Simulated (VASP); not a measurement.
Set up this calculation in VASP 6.6.1, as the native input.

* Task: single point
* Functional: PBE
* Potentials or basis: VASP PAW PBE potentials, release 64 (Co)
* Cutoff: 520 eV
* k mesh: 20 × 20 × 12
* Occupations: gaussian, width 0.05 eV
* Spin: no spin polarisation
* Dipole correction: no
* Further INCAR settings: ALGO = Normal; EDIFF = 1e-06; NBANDS = 16

The structure of Co lies in POSCAR:

```
Co
1.0
    2.4702251886      0.0000000000      0.0000000000
   -1.2351125943      2.1392777664      0.0000000000
    0.0000000000      0.0000000000      3.9850818792
Co
2
Direct
    0.3333333333      0.6666666667      0.2500000000
    0.6666666667      0.3333333333      0.7500000000
```

The input as run:

INCAR

```
ALGO     = Normal         # electronic algorithm
EDIFF    = 1E-6           # SCF threshold, eV
ENCUT    = 520            # plane-wave cutoff, eV
GGA      = PE             # functional
ISIF     = 2              # what is computed and relaxed
ISMEAR   = 0              # smearing method
LASPH    = T              # aspherical terms in the spheres
LCHARG   = T              # write CHGCAR
LELF     = T              # ELF
LREAL    = F              # projectors in reciprocal space
LVHAR    = T            
LWAVE    = F              # write WAVECAR
NBANDS   = 16             # bands
NELM     = 60             # most SCF steps
PREC     = Accurate       # precision mode
SIGMA    = 0.05           # smearing width, eV
```

KPOINTS

```
k-points
0
Gamma
  20 20 12
```

Potentials or basis: VASP PAW PBE potentials, release 64 (Co).

Command:

```bash
$ cat potpaw_PBE.64/Co/POTCAR > POTCAR
$ mpirun -np 1 vasp_std > vasp.out
```

Results of the run:

```
Pressure               : -5.4 GPa
Band gap on the k mesh : zero (bands 9 and 10 overlap by 1.49 eV)
```

Caveat: the cell stands under tension; the run has no spin polarisation.

Run time: 2.4 min on 1 thread of Intel Xeon 8259CL, on a shared host, peak memory 0.2 GiB.
